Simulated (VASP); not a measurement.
# HfH3 (P1) in VASP: notebook

HfH3 is run at these levels: r2SCAN; tasks: single point.

Everything below comes from runs of VASP 6.6.1. Logs are shortened: lines on timing, memory, paths and dates and some standing lists are left out, and cuts for length are marked.

**1. The cell of the first run**

The typed cell holds 4 atoms: a = 3.706 Å, b = 3.702 Å, c = 3.719 Å, α = 131.16°, β = 132.43°, γ = 70.44°.

**2. Single point, r2SCAN**

Contents of POSCAR:

```
HfH3
1.0
   -1.5336853041      1.4893594278      3.0272477034
    1.5238018317     -1.4947304461      3.0249814931
    1.5443374910      1.5053726497     -3.0299531792
Hf H
1 3
Direct
    0.0230400000      0.0166500000      0.0139900000
    0.8191000000      0.2168100000      0.5353800000
    0.3079200000      0.7110900000      0.5817300000
    0.5008700000      0.4713600000      0.9859600000
```

Contents of INCAR.step1:

```
ALGO = Normal
EDIFF = 1E-4
ENCUT = 520
GGA = PE
ISMEAR = 1
LASPH = T
LCHARG = F
LREAL = F
LWAVE = T
NBANDS = 14
NELM = 60
PREC = Accurate
SIGMA = 0.1
```

Contents of INCAR.step2:

```
ALGO = Normal
EDIFF = 1E-6
ENCUT = 520
ISIF = 2
ISMEAR = 1
ISTART = 1
LASPH = T
LCHARG = F
LMIXTAU = T
LREAL = F
LWAVE = F
METAGGA = R2SCAN
NBANDS = 14
NELM = 60
PREC = Accurate
SIGMA = 0.1
```

Contents of KPOINTS:

```
k-points
0
Gamma
  6 6 7
```

Potentials or basis: VASP PAW PBE potentials, release 64 (Hf_pv, H).

Launch:

```bash
> cat potpaw_PBE.64/Hf_pv/POTCAR potpaw_PBE.64/H/POTCAR > POTCAR
> cp INCAR.step1 INCAR
> mpirun -np 1 vasp_std > vasp.out
> cp INCAR.step2 INCAR
> mpirun -np 1 vasp_std > vasp.out
```

OUTCAR:

```text
EDIFF = 1E-6
   ENCUT = 520
   ISIF = 2
   ISMEAR = 1
   ISTART = 1
   LASPH = T
   LREAL = F
   METAGGA = R2SCAN
   NELM = 60
   PREC = Accurate

 ion  position               nearest neighbor table
   1  0.023  0.017  0.014-   2 1.96   3 1.96   3 2.02   4 2.09   4 2.09   2 2.14   3 2.18   4 2.19
                             2 2.21   4 2.22   2 2.29
   2  0.819  0.217  0.535-   1 1.96   1 2.14   1 2.21   1 2.29
   3  0.308  0.711  0.582-   1 1.96   1 2.02   1 2.18
   4  0.501  0.471  0.986-   1 2.09   1 2.09   1 2.19   1 2.22

  LATTYP: Found a triclinic cell.
 ALAT       =     5.6449937088
 B/A-ratio  =     0.5305147178
 C/A-ratio  =     1.0721428512
 COS(alpha) =     0.0017966497
 COS(beta)  =     0.5383861349
 COS(gamma) =     0.7986448522

  Lattice vectors:

 A1 = (  -1.5549896779,  -4.5001047272,   3.0326586550)
 A2 = (  -0.0106521869,  -2.9947320775,   0.0027054758)
 A3 = (  -0.0098834724,  -0.0053710183,   6.0522291965)

Analysis of symmetry for initial positions (statically):
=====================================================================
 Subroutine PRICEL returns:
 Original cell was already a primitive cell.

 Routine SETGRP: Setting up the symmetry group for a
 triclinic supercell.

 Subroutine GETGRP returns: Found  1 space group operations
 (whereof  1 operations were pure point group operations)
 out of a pool of  2 trial point group operations.

The static configuration has the point symmetry C_1 .

Analysis of symmetry for dynamics (positions and initial velocities):
=====================================================================
 Subroutine PRICEL returns:
 Original cell was already a primitive cell.

 Routine SETGRP: Setting up the symmetry group for a
 triclinic supercell.

 Subroutine GETGRP returns: Found  1 space group operations
 (whereof  1 operations were pure point group operations)
 out of a pool of  2 trial point group operations.

The dynamic configuration has the point symmetry C_1 .

 Subroutine INISYM returns: Found  1 space group operations
 (whereof  1 operations are pure point group operations),
 and found     1 'primitive' translations

----------------------------------------------------------------------------------------

                                     Primitive cell

  volume of cell :      27.8043

  direct lattice vectors                    reciprocal lattice vectors
    -1.533685304  1.489359428  3.027247703    -0.000890551  0.334072391  0.165523392
[... 104 lines left out ...]
   EFERMI =   0.00;   METHOD = LEGACY
   ISMEAR =     1;   SIGMA  =   0.10  broadening in eV -4-tet -1-fermi 0-gaus
   EFERMI_NEDOS =   21; number of points for ismear=-14 and -15
   IALGO  =     38    algorithm
   IMIX   =      4    mixing-type and parameters
     AMIX     =   0.40;   BMIX     =  1.00
     AMIX_MAG =   1.60;   BMIX_MAG =  1.00
  volume/ion in A,a.u.               =       6.95        46.91
  Fermi-wavevector in a.u.,A,eV,Ry     =   1.270629  2.401141 21.966579  1.614498
  Thomas-Fermi vector in A             =   2.403606
   LORBIT       =      0    0 simple, 1 ext, 2 COOP (PROOUT), +10 PAW based schemes
   METAGGA = R2SCAN    functional components
   LHFCALC =     F    Hartree Fock is set to
   AEXX    =    0.0000 exact exchange contribution
   IVDW    =     0    specifies the selected vdW correction
   LEPSILON=     F    determine dielectric tensor
   LRPA    =     F    only Hartree local field effects (RPA)
 non-spin polarized calculation
 Methfessel and Paxton  Order N= 1 SIGMA  =   0.10
  energy-cutoff  :      520.00
  volume of cell :       27.80
 maximum number of plane-waves:       761
   NGX = 13   NGY = 13   NGZ = 13

 number of electron      13.0000000 magnetization

 Free energy of the ion-electron system (eV)
  ---------------------------------------------------
  ext. energy  EPLUGINS =         0.00000000
  ---------------------------------------------------
  free energy    TOTEN  =       -56.29546578 eV

  energy without entropy =      -56.29450883  energy(sigma->0) =      -56.29514679

 E-fermi :   6.0698     XC(G=0): -12.2953

 val. band max:        6.0694669696   @ k =   0.3333   0.1667   0.1429
 cond. band min:       6.0704015611   @ k =   0.3333   0.1667   0.2857
 fundamental gap:      0.0009345916
 Fermi energy:         6.0697964654

 k-point     1 :       0.0000    0.0000    0.0000
  band No.  band energies     occupation
      1     -26.9893      2.00000
      2     -26.5842      2.00000
      3     -26.5025      2.00000
      4      -7.1280      2.00000
      5       1.8053      2.00000
      6       2.9140      2.00000
      7       5.0210      2.00000
      8       6.8797     -0.00000
      9       8.2789      0.00000
     10      10.5219      0.00000
     11      11.3799      0.00000
     12      14.4841      0.00000
     13      16.7969      0.00000
     14      18.8114      0.00000
[... 377 lines left out ...]
      1     -27.1937      2.00000
      2     -27.0182      2.00000
      3     -26.6677      2.00000
      4      -3.4522      2.00000
      5      -0.4677      2.00000
      6       1.5675      2.00000
      7       5.1800      2.00000
      8       7.7781     -0.00000
      9       8.9076      0.00000
     10       9.5762      0.00000
     11      12.3848      0.00000
     12      14.0835      0.00000
     13      16.7956      0.00000
     14      17.7127      0.00000

 [... further k-points ...]

------------------------ aborting loop because EDIFF is reached ----------------------------------------

  FORCE on cell =-STRESS in cart. coord.  units (eV):
  Direction    XX          YY          ZZ          XY          YZ          ZX
  --------------------------------------------------------------------------------------
  -------------------------------------------------------------------------------------
  Total        0.0286464      1.5117767      0.2880713     -0.0155925     -0.4236749      0.3783003
  in kB        1.6507019     87.1137417     16.5996537     -0.8984907    -24.4135937     21.7989580
  external PRESSURE =      35.1213658 kB  Pullay stress =       0.0000000 kB

 VOLUME and BASIS-vectors are now :
 -----------------------------------------------------------------------------
  energy-cutoff  :      520.00
  volume of cell :       27.80
      direct lattice vectors                 reciprocal lattice vectors
    -1.533685304  1.489359428  3.027247703    -0.000890551  0.334072391  0.165523392
     1.523801832 -1.494730446  3.024981493     0.326202547 -0.001010545  0.165760178
     1.544337491  1.505372650 -3.029953179     0.324777543  0.332765208  0.000825682

 POSITION                                       TOTAL-FORCE (eV/Angst)
 -----------------------------------------------------------------------------------
      0.01164      0.03049      0.07772        -0.423830      0.776385     -1.074974
     -0.09906      1.70181      1.51329         0.304666     -0.665901      0.251425
      1.50970      0.27144      1.32057         0.026635     -0.523523      0.816733
      1.47274      1.52566     -0.04530         0.092529      0.413038      0.006816
 -----------------------------------------------------------------------------------
    total drift:                               -0.000142     -0.000116     -0.000377

  FREE ENERGIE OF THE ION-ELECTRON SYSTEM (eV)
  ---------------------------------------------------
  free  energy   TOTEN  =       -56.2954657768 eV

  energy  without entropy=      -56.2945088297  energy(sigma->0) =      -56.29514679
```

OUTCAR.step1:

```text
EDIFF = 1E-4
   ENCUT = 520
   GGA = PE
   ISMEAR = 1
[... 642 lines left out ...]
      0.01164      0.03049      0.07772        -0.431685      0.766167     -1.088836
     -0.09906      1.70181      1.51329         0.279646     -0.664971      0.275521
      1.50970      0.27144      1.32057         0.053124     -0.478380      0.811102
      1.47274      1.52566     -0.04530         0.098915      0.377184      0.002213
 -----------------------------------------------------------------------------------
    total drift:                               -0.000027     -0.000516     -0.000721

  FREE ENERGIE OF THE ION-ELECTRON SYSTEM (eV)
  ---------------------------------------------------
  free  energy   TOTEN  =       -20.6657536065 eV

  energy  without entropy=      -20.6653036570  energy(sigma->0) =      -20.66560362
```

It took 91 s on 1 thread of Intel Xeon 6975P-C (Granite Rapids), shared host; peak memory 0.19 GiB.

Results:

```
Free energy            : -56.2955 eV
Pressure               : 3.5 GPa
Largest force          : 1.392 eV/Å
Band gap on the k mesh : zero (an odd number of electrons rules out a gap without spin polarisation)
```

Forces in eV/Å, atoms in the order of the input:
```
Hf  -0.424  0.776 -1.075
H    0.305 -0.666  0.251
H    0.027 -0.524  0.817
H    0.093  0.413  0.007
```

Stress tensor (GPa, compression positive):
```
 0.17 -0.09  2.18
-0.09  8.71 -2.44
 2.18 -2.44  1.66
```

Caveat: the cell stands under pressure; the PAW data sets were made with another functional, which shifts forces and pressure a little; spin-orbit coupling is left out, which moves the levels of the heavy elements.

**3. Single point, r2SCAN**

This run uses another cell than the first one, of 7.02 Å³/atom.

Contents of POSCAR:

```
HfH3
1.0
   -1.5388061611      1.4943322841      3.0373554502
    1.5288896885     -1.4997212359      3.0350816732
    1.5494939149      1.5103989730     -3.0400699594
Hf H
1 3
Direct
    0.0230400000      0.0166500000      0.0139900000
    0.8191000000      0.2168100000      0.5353800000
    0.3079200000      0.7110900000      0.5817300000
    0.5008700000      0.4713600000      0.9859600000
```

Contents of INCAR.step1:

```
SYSTEM = HfH3
PREC = Accurate
ENCUT = 520
ISMEAR = 1
SIGMA = 0.1
LREAL = .FALSE.
LASPH = .TRUE.
NELM = 60
NBANDS = 14
GGA = PE
ALGO = Normal
EDIFF = 1E-4
LWAVE = .TRUE.
LCHARG = .FALSE.
```

Contents of INCAR.step2:

```
SYSTEM = HfH3
PREC = Accurate
ENCUT = 520
EDIFF = 1E-7
ISMEAR = 1
SIGMA = 0.1
LREAL = .FALSE.
LASPH = .TRUE.
NELM = 60
ALGO = Normal
ISIF = 2
LWAVE = .FALSE.
LCHARG = .FALSE.
METAGGA = R2SCAN
LMIXTAU = .TRUE.
NBANDS = 14
ISTART = 1
```

Contents of KPOINTS:

```
regular mesh
0
G
  6 6 7
  0 0 0
```

Potentials or basis: VASP PAW PBE potentials, release 64 (Hf_pv, H).

Launch:

```bash
> cat potpaw_PBE.64/Hf_pv/POTCAR potpaw_PBE.64/H/POTCAR > POTCAR
> cp INCAR.step1 INCAR
> mpirun -np 1 vasp_std > vasp.out
> cp INCAR.step2 INCAR
> mpirun -np 1 vasp_std > vasp.out
```

It took 99 s on 1 thread of Intel Xeon 6975P-C (Granite Rapids), shared host; peak memory 0.19 GiB.

The run converged. Its results:

| Item | Value |
| --- | --- |
| Free energy | -56.3006 eV |
| Pressure | 2.0 GPa |
| Largest force | 1.346 eV/Å |
| Band gap on the k mesh | zero (an odd number of electrons rules out a gap without spin polarisation) |

Forces on the atoms (eV/Å):
```
Hf  -0.406  0.757 -1.037
H    0.300 -0.649  0.238
H    0.022 -0.518  0.790
H    0.084  0.411  0.009
```

Stress tensor (GPa, compression positive):
```
-1.57 -0.09  2.17
-0.09  6.97 -2.42
 2.17 -2.42  0.50
```

Levels at points of the mesh, in eV from the Fermi level:
```csv
k point,band 5,band 6,band 7,band 8,band 9,band 10
"(0.00, 0.00, 0.00)",-4.23,-3.13,-1.04,0.81,2.20,4.40
"(0.50, 0.00, 0.00)",-7.56,-3.61,-1.21,0.78,2.71,3.07
"(0.00, 0.50, 0.00)",-7.71,-2.72,-1.90,1.14,2.78,3.42
"(0.50, 0.50, 0.00)",-7.58,-4.98,1.26,1.43,3.50,5.07
```

Caveat: the PAW data sets were made with another functional, which shifts forces and pressure a little; spin-orbit coupling is left out, which moves the levels of the heavy elements.
